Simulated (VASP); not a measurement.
# NaSi48C48 (a cell with a defect) in VASP: single point with PBE

Aim: the single point of NaSi48C48 (a cell with a defect) with PBE.

Program: VASP 6.6.1. These are calculated values, not measurements. Logs are shortened: lines on timing, memory, paths and dates and some standing lists are left out, and cuts for length are marked.

### Step 1. The cell of the first run

The cell holds a defect, 97 atoms: a = 10.718 Å, b = 10.718 Å, c = 10.129 Å, α = 90.00°, β = 90.00°, γ = 120.00°.

### Step 2. Single point, PBE

INCAR

```
PREC     = Accurate       # precision mode
ENCUT    = 520            # plane-wave cutoff, eV
EDIFF    = 1E-6           # SCF threshold, eV
ISMEAR   = -1             # smearing method
SIGMA    = 0.01           # smearing width, eV
LREAL    = Auto         
LASPH    = True           # aspherical terms in the spheres
NELM     = 80             # most SCF steps
ALGO     = Normal         # electronic algorithm
ISIF     = 2              # what is computed and relaxed
LWAVE    = False          # write WAVECAR
LCHARG   = True           # write CHGCAR
GGA      = PE             # functional
LELF     = True           # ELF
LVHAR    = True         
NELECT   = 390.0        
NBANDS   = 250            # bands
```

KPOINTS

```
Automatic mesh
0
Gamma
  1 1 1
  0.25 0.25 0.25
```

POSCAR

```
NaSi48C48
1.0
    9.2818844900      5.3588986200      0.0000000000
   -9.2818845900      5.3588984500      0.0000000000
    0.0000000000      0.0000000000     10.1287833600
Si C Na
48 48 1
Direct
   -0.0023460685      0.1658921794      0.9375881251
    0.1674955617      0.0002626036      0.9377307878
    0.3185208315      0.3337402588      0.9458396591
   -0.0000904815      0.3340305658      0.4379419366
    0.1669102826      0.1674074859      0.4371459871
    0.3346463234     -0.0003252013      0.4371464807
    0.0005156010      0.0008281453      0.6875736949
    0.1644614047      0.3339356067      0.6859297660
    0.3281642764      0.1609268994      0.6828440055
    0.0014110230      0.0012800151      0.1881132148
    0.1652802139      0.3339725704      0.1914667272
    0.3343151086      0.1670813945      0.1886854454
    0.0043371087      0.6692408725      0.9375912844
    0.1655055547      0.5016515122      0.9375956285
    0.3331307993      0.8304163367      0.9375885200
    0.0026038320      0.8353652098      0.4379455895
    0.1679197350      0.6673483734      0.4376479230
    0.3335396898      0.5006352782      0.4371557612
    0.0018009797      0.5014679336      0.6875773479
    0.1680651576      0.8332809253      0.6875724115
    0.3336221957      0.6670437048      0.6875670801
    0.0009613866      0.5010679064      0.1881021572
    0.1685185886      0.8341775852      0.1881139059
    0.3340644488      0.6666182462      0.1881245686
    0.5009538914      0.1512708051      0.9458332417
    0.6688862966     -0.0017292456      0.9375955297
    0.8344900332      0.3337724216      0.9377275298
    0.5012510300      0.3340140821      0.4372077912
    0.6678777422      0.1663024402      0.4371494426
    0.8345880831      0.0006803774      0.4376464421
    0.5011748839     -0.0027739645      0.6859247308
    0.6741417991      0.3339664784      0.6828492381
    0.8342806390      0.1663839394      0.6875639208
    0.5012067544     -0.0019573396      0.1914686030
    0.6680556166      0.3339446894      0.1886760662
    0.8338555997      0.1668280125      0.1881202245
    0.5010142168      0.6672601914      0.9377296031
    0.6835095033      0.5162693213      0.9458850742
    0.8364708975      0.8370972699      0.9375910870
    0.5012680865      0.8326690988      0.4379445035
    0.6689797906      0.6683528633      0.4371496401
    0.8355910348      0.5017445995      0.4371450985
    0.5012011245      0.5068972683      0.6828561491
    0.6687033796      0.8345650554      0.6875786314
    0.8378625515      0.6706263540      0.6859123898
    0.5011831154      0.5008211146      0.1886793243
    0.6683030407      0.8337235346      0.1881058102
    0.8370897642      0.6698536745      0.1914825237
    0.0003422104      0.1670080405      0.7499539412
    0.1656400768     -0.0015981604      0.7496374175
    0.3283691392      0.3338182445      0.7482019045
   -0.0007598285      0.3340408221      0.2506470827
    0.1677116011      0.1678538118      0.2495650178
    0.3350928081      0.0004739058      0.2495653140
    0.0012208210      0.0010529671      0.5005393856
    0.1666733471      0.3339563992      0.4992773387
    0.3339564827      0.1667195365      0.4981967548
    0.0020877786      0.0023198435      0.0004827826
    0.1588758495      0.3338599240      0.0044603580
    0.3341098946      0.1668712246      0.0006385762
    0.0018109480      0.6677313158      0.7499596674
    0.1671896514      0.5007556372      0.7499481162
    0.3342409957      0.8331041222      0.7499492022
    0.0033039153      0.8360641080      0.2506465890
    0.1679382452      0.6673753949      0.2496381757
    0.3339040285      0.5002371639      0.2495747920
    0.0011453741      0.5010242462      0.5005372136
    0.1682884049      0.8339823083      0.5005345479
    0.3341157557      0.6668507662      0.5005231941
    0.0001047398      0.5013511144      0.0004707377
    0.1695561316      0.8348506549      0.0004802156
    0.3335506518      0.6653777648      0.0004909770
    0.5010614200      0.1611345421      0.7482014108
    0.6679901533     -0.0000476797      0.7499545335
    0.8365368894      0.3338452174      0.7496157959
    0.5012725668      0.3340309861      0.2495613649
    0.6674778820      0.1666702043      0.2495787411
    0.8346077154      0.0006924680      0.2496445931
    0.5011931207     -0.0005626386      0.4992744755
    0.6683978051      0.3339553719      0.4981969523
    0.8340880399      0.1668818251      0.5005284267
    0.5010980804     -0.0083578392      0.0044649983
    0.6680260655      0.3338451094      0.0006512135
    0.8326117729      0.1663134556      0.0004975918
    0.5010770207      0.6692909147      0.7496122417
    0.6738215867      0.5065836672      0.7482095066
    0.8349676402      0.8345732070      0.7499626293
    0.5012785256      0.8320006887      0.2506453055
    0.6686291218      0.6675883776      0.2495787411
    0.8348409874      0.5013947941      0.2495783462
    0.5011888846      0.5011600057      0.4981978408
    0.6682587774      0.8339075655      0.5005408665
    0.8356963914      0.6684608404      0.4992698353
    0.5010777940      0.5007851756      0.0006473630
    0.6685877320      0.8328650313      0.0004740945
    0.8432548843      0.6760173939      0.0044943206
    0.5010865855      0.3338454358      0.8456274259
```

Potentials or basis: VASP PAW PBE potentials, release 64 (Si, C, Na_pv).

Launch:

```sh
cat potpaw_PBE.64/Si/POTCAR potpaw_PBE.64/C/POTCAR potpaw_PBE.64/Na_pv/POTCAR > POTCAR
mpirun -np 1 vasp_std > vasp.out
```

OUTCAR:

```text
PREC = Accurate
   ENCUT = 520
   EDIFF = 1E-6
   ISMEAR = -1
   LREAL = Auto
   LASPH = True
   NELM = 80
   ISIF = 2
   GGA = PE
   NELECT = 390.0

 ion  position               nearest neighbor table
   1  0.998  0.166  0.938-  84 1.88  58 1.89  59 1.89  49 1.90   3 2.98  26 3.05  39 3.05  27 3.07
                            33 3.08  36 3.09   7 3.10  10 3.10   2 3.11  14 3.12   8 3.12  11 3.14
   2  0.167  0.000  0.938-  58 1.89  71 1.89  60 1.90  50 1.91  13 3.07  39 3.07  25 3.10   3 3.10
                            10 3.10  23 3.10   9 3.10   7 3.10  20 3.10  12 3.11   1 3.11  15 3.11
   3  0.319  0.334  0.946-  59 1.81  60 1.96  94 1.96  51 2.00  97 2.20   1 2.98  14 2.98  11 2.98
                            12 3.09  46 3.10   2 3.10  37 3.10   8 3.11
   4  1.000  0.334  0.438-  67 1.89  56 1.89  81 1.89  52 1.90  11 3.06   8 3.07  29 3.08  42 3.08
                            17 3.09  30 3.09  19 3.09  33 3.10  22 3.10   5 3.10  18 3.10  36 3.10
   5  0.167  0.167  0.437-  55 1.89  56 1.89  57 1.90  53 1.90   9 3.05  11 3.07  16 3.08  30 3.08
                            10 3.09  12 3.09  18 3.09   8 3.10   4 3.10   7 3.10  28 3.10   6 3.11
   6  0.335  1.000  0.437-  68 1.89  79 1.89  57 1.90  54 1.90   9 3.05  34 3.07  16 3.08  17 3.08
                            23 3.09  12 3.09  29 3.09  31 3.10  40 3.10  20 3.10  28 3.10   5 3.11
   7  0.001  0.001  0.688-  87 1.89  50 1.89  49 1.89  55 1.89   9 3.04  45 3.07  33 3.08  44 3.08
                            39 3.08   8 3.09  30 3.09  16 3.09   1 3.10   5 3.10   2 3.10  20 3.11
   8  0.164  0.334  0.686-  51 1.87  62 1.89  49 1.89  56 1.89  33 3.06  19 3.06   4 3.07   7 3.09
                            21 3.09   5 3.10  18 3.10   3 3.11  14 3.12   1 3.12   9 3.13  43 3.13
   9  0.328  0.161  0.683-  50 1.87  57 1.87  51 1.97  73 1.97  97 2.48  20 3.04   7 3.04   6 3.05
[... 113 lines left out ...]
  83  0.668  0.334  0.001-  27 1.89  35 1.90  38 1.96  25 1.96  97 2.38
  84  0.833  0.166  0.000-   1 1.88  26 1.89  27 1.89  36 1.90
  85  0.501  0.669  0.750-  43 1.87  21 1.89  44 1.89  37 1.91
  86  0.674  0.507  0.748-  45 1.87  43 1.97  32 1.97  38 2.00  97 2.10
  87  0.835  0.835  0.750-   7 1.89  45 1.89  44 1.89  39 1.90
  88  0.501  0.832  0.251-  34 1.88  47 1.89  24 1.89  40 1.90
  89  0.669  0.668  0.250-  48 1.89  47 1.89  46 1.89  41 1.90
  90  0.835  0.501  0.250-  48 1.89  22 1.89  35 1.89  42 1.90
  91  0.501  0.501  0.498-  43 1.87  28 1.90  18 1.90  41 1.90
  92  0.668  0.834  0.501-  41 1.89  40 1.89  44 1.89  30 1.90
  93  0.836  0.668  0.499-  45 1.89  16 1.89  41 1.89  42 1.89
  94  0.501  0.501  0.001-  37 1.89  46 1.90  38 1.96   3 1.96  97 2.38
  95  0.669  0.833  0.000-  26 1.88  39 1.89  37 1.90  47 1.90
  96  0.843  0.676  0.004-  38 1.81  13 1.89  39 1.89  48 1.90
  97  0.501  0.334  0.846-  73 2.10  51 2.10  86 2.10  38 2.20  25 2.20   3 2.20  83 2.38  94 2.38
                            60 2.38   9 2.48  43 2.48  32 2.48

  LATTYP: Found a hexagonal cell.
 ALAT       =    10.7177970733
 C/A-ratio  =     0.9450433975

  Lattice vectors:

 A1 = (   9.2818844900,   5.3588986200,   0.0000000000)
 A2 = (  -9.2818845900,   5.3588984500,   0.0000000000)
 A3 = (   0.0000000000,   0.0000000000,  10.1287833600)

Analysis of symmetry for initial positions (statically):
=====================================================================
 Subroutine PRICEL returns:
 Original cell was already a primitive cell.

 Routine SETGRP: Setting up the symmetry group for a
 hexagonal supercell.

 Subroutine GETGRP returns: Found  1 space group operations
 (whereof  1 operations were pure point group operations)
[... 252 lines left out ...]
   ISPIN  =      1    spin polarized calculation?
   LNONCOLLINEAR =      F non collinear calculations
   LSORBIT =      F    spin-orbit coupling
   LASPH  =      T    aspherical Exc in radial PAW
   ENCUT  =  520.0 eV  38.22 Ry    6.18 a.u.  19.93 19.93 18.83*2*pi/ulx,y,z
   NELM   =     80;   NELMIN=  2; NELMDL= -5     # of ELM steps
   EDIFF  = 0.1E-05   stopping-criterion for ELM
   LREAL  =      T    real-space projection
   EDIFFG = 0.1E-04   stopping-criterion for IOM
   NSW    =      0    number of steps for IOM
   IBRION =     -1    ionic relax: 0-MD 1-quasi-New 2-CG
   NFREE  =      0    steps in history (QN), initial steepest desc. (CG)
   ISIF   =      2    stress and relaxation
   ISYM   =      2    0-nonsym 1-usesym 2-fastsym
   POTIM  = 0.5000    time-step for ionic-motion
   TEBEG  =    0.0;   TEEND  =   0.0 temperature during run
   PSTRESS=    0.0 pullay stress
   NELECT =     390.0000    total number of electrons
   NUPDOWN=      -1.0000    fix difference up-down
   EMIN   =  10.00;   EMAX   =-10.00  energy-range for DOS
   EFERMI =   0.00;   METHOD = LEGACY
   ISMEAR =    -1;   SIGMA  =   0.01  broadening in eV -4-tet -1-fermi 0-gaus
   EFERMI_NEDOS =   21; number of points for ismear=-14 and -15
   IALGO  =     38    algorithm
   IMIX   =      4    mixing-type and parameters
     AMIX     =   0.40;   BMIX     =  1.00
     AMIX_MAG =   1.60;   BMIX_MAG =  1.00
  volume/ion in A,a.u.               =      10.39        70.10
  Fermi-wavevector in a.u.,A,eV,Ry     =   1.193063  2.254562 19.366523  1.423399
  Thomas-Fermi vector in A             =   2.329086
   LORBIT       =      0    0 simple, 1 ext, 2 COOP (PROOUT), +10 PAW based schemes
   GGA     = PE    functional components
   LHFCALC =     F    Hartree Fock is set to
   AEXX    =    0.0000 exact exchange contribution
   IVDW    =     0    specifies the selected vdW correction
   LEPSILON=     F    determine dielectric tensor
   LRPA    =     F    only Hartree local field effects (RPA)
 non-spin polarized calculation
  energy-cutoff  :      520.00
  volume of cell :     1007.63
 maximum number of plane-waves:     27154
   NGX = 39   NGY = 39   NGZ = 37

 number of electron     390.0000009 magnetization

 Free energy of the ion-electron system (eV)
  ---------------------------------------------------
  ext. energy  EPLUGINS =         0.00000000
  ---------------------------------------------------
  free energy    TOTEN  =      -728.02588111 eV

  energy without entropy =     -728.02588111  energy(sigma->0) =     -728.02588111

 E-fermi :   8.2147     XC(G=0): -11.3252

 val. band max:        7.8887086379   @ k =   0.5000  -0.2500   0.2500
 cond. band min:      10.7925341997   @ k =  -0.2500  -0.2500   0.2500
 fundamental gap:      2.9038255618
 Fermi energy:         8.2147127306

 k-point     1 :       0.2500    0.2500    0.2500
  band No.  band energies     occupation
      1     -15.6296      2.00000
      2     -15.6287      2.00000
      3     -15.5386      2.00000
      4      -6.9420      2.00000
      5      -6.6012      2.00000
      6      -6.5772      2.00000
[... 1249 lines left out ...]
    206      11.6537      0.00000
    207      11.6898      0.00000
 [bands above 207 left out]

------------------------ aborting loop because EDIFF is reached ----------------------------------------

  FORCE on cell =-STRESS in cart. coord.  units (eV):
  Direction    XX          YY          ZZ          XY          YZ          ZX
  --------------------------------------------------------------------------------------
  -------------------------------------------------------------------------------------
  Total        7.0272474      6.4097499      0.3888639     -0.0121583      0.0029240     -0.0050963
  in kB       11.1736960     10.1918422      0.6183142     -0.0193323      0.0046494     -0.0081034
  external PRESSURE =       7.3279508 kB  Pullay stress =       0.0000000 kB

 VOLUME and BASIS-vectors are now :
 -----------------------------------------------------------------------------
  energy-cutoff  :      520.00
  volume of cell :     1007.63
      direct lattice vectors                 reciprocal lattice vectors
     9.281884490  5.358898620  0.000000000     0.053868370  0.093302756  0.000000000
    -9.281884590  5.358898450  0.000000000    -0.053868372  0.093302755  0.000000000
     0.000000000  0.000000000 10.128783360     0.000000000  0.000000000  0.098728541

 POSITION                                       TOTAL-FORCE (eV/Angst)
 -----------------------------------------------------------------------------------
      7.72032      6.23533      9.49663         0.000339      0.022151      0.001348
      1.55224      0.89900      9.49807         0.002993      0.019040     -0.004528
     -0.14126      3.49540      9.58021        -0.024789     -0.002507      0.009599
      6.18061      7.14845      4.43582         0.005122     -0.013899     -0.001832
     -0.00462      1.79157      4.42776         0.000346     -0.010363     -0.003385
     -6.17272      7.15049      4.42776        -0.000234     -0.015234     -0.005037
[... 89 lines left out ...]
      1.55228      8.14163      0.04552         0.003050      0.003307      0.012133
      1.55231      4.47432      8.56518        -0.001767      0.000637      0.028127
 -----------------------------------------------------------------------------------
    total drift:                                0.011809      0.018172     -0.026303

  FREE ENERGIE OF THE ION-ELECTRON SYSTEM (eV)
  ---------------------------------------------------
  free  energy   TOTEN  =      -728.0258811149 eV

  energy  without entropy=     -728.0258811149  energy(sigma->0) =     -728.02588111
```

It took 54 min on 1 thread of Intel Xeon Platinum 8259CL at 2.50GHz (Skylake/Cascade Lake), shared host; peak memory 1.6 GiB.

Results:

- Free energy: -728.0259 eV
- Largest force: 0.053 eV/Å

Forces in eV/Å, atoms in the order of the input:
```
Si   0.000  0.022  0.001
Si   0.003  0.019 -0.005
Si  -0.025 -0.003  0.010
Si   0.005 -0.014 -0.002
Si   0.000 -0.010 -0.003
Si   0.000 -0.015 -0.005
Si   0.002 -0.016  0.008
Si   0.004 -0.008  0.005
Si   0.001 -0.019 -0.004
Si  -0.001  0.016 -0.015
Si   0.004  0.011 -0.021
Si   0.002  0.011 -0.014
Si  -0.003  0.021  0.001
Si   0.007  0.017 -0.003
Si  -0.003  0.020  0.001
Si   0.001 -0.014 -0.003
Si  -0.002 -0.010 -0.001
Si  -0.004 -0.016 -0.003
Si   0.000 -0.011  0.006
Si  -0.001 -0.018  0.009
Si   0.001 -0.012  0.007
Si   0.001  0.015 -0.014
Si   0.001  0.012 -0.017
Si   0.001  0.013 -0.018
Si   0.024  0.004  0.010
Si  -0.008  0.018 -0.002
Si   0.005  0.011 -0.002
Si   0.002 -0.013 -0.006
Si   0.001 -0.012 -0.002
Si  -0.002 -0.014  0.000
Si  -0.002 -0.007  0.007
Si   0.009 -0.010 -0.005
Si  -0.002 -0.011  0.008
Si   0.000  0.011 -0.019
Si   0.001  0.011 -0.012
Si   0.000  0.014 -0.016
Si  -0.007  0.012 -0.003
Si  -0.002  0.038  0.009
Si   0.004  0.020  0.000
Si  -0.002 -0.013 -0.003
Si  -0.003 -0.012 -0.004
Si   0.000 -0.011 -0.004
Si  -0.009 -0.009 -0.006
Si   0.001 -0.014  0.007
Si   0.002 -0.020  0.008
Si   0.000  0.013 -0.012
Si   0.000  0.010 -0.014
Si   0.002  0.014 -0.019
C    0.002  0.009 -0.008
C    0.001  0.009 -0.009
C   -0.035 -0.011 -0.024
C   -0.001 -0.015  0.015
C   -0.001 -0.018  0.018
C    0.000 -0.020  0.014
C   -0.001  0.015 -0.007
C    0.000  0.010 -0.003
C   -0.001  0.013  0.006
C   -0.002 -0.019  0.010
C    0.000 -0.017  0.008
C   -0.002 -0.015  0.021
C    0.007  0.021 -0.008
C    0.002  0.008 -0.006
C   -0.003  0.009 -0.007
C   -0.002 -0.016  0.011
C    0.000 -0.016  0.014
C    0.003 -0.015  0.013
C   -0.001  0.014 -0.007
C   -0.002  0.007 -0.009
C    0.000  0.011 -0.006
C   -0.006 -0.012  0.016
C    0.003 -0.022  0.009
C    0.004 -0.005  0.008
C    0.041 -0.011 -0.024
C   -0.003  0.011 -0.006
C    0.004  0.011 -0.005
C   -0.003 -0.016  0.013
C   -0.001 -0.017  0.014
C   -0.001 -0.018  0.009
C    0.004  0.014 -0.005
C    0.000  0.010  0.004
C   -0.001  0.011 -0.007
C   -0.002 -0.010  0.010
C    0.007 -0.006  0.015
C   -0.007 -0.008  0.008
C    0.004  0.018 -0.004
C   -0.002  0.046 -0.025
C   -0.009  0.019 -0.009
C    0.006 -0.012  0.012
C    0.005 -0.011  0.014
C   -0.003 -0.017  0.011
C    0.002  0.020  0.008
C   -0.003  0.007 -0.008
C    0.004  0.006 -0.002
C   -0.006  0.002  0.016
C   -0.005 -0.020  0.013
C    0.003  0.003  0.012
Na  -0.002  0.001  0.028
```

Levels at points of the mesh, in eV from the Fermi level:
```tsv
k point	band 193	band 194	band 195	band 196	band 197	band 198
(0.25, 0.25, 0.25)	-0.59	-0.56	-0.33	2.60	2.75	3.01
```

Caveat: the cell carries a net charge on a neutralising background, which shifts energy and pressure; the cell is charged against a uniform background, so pressure and absolute levels hang on convention.
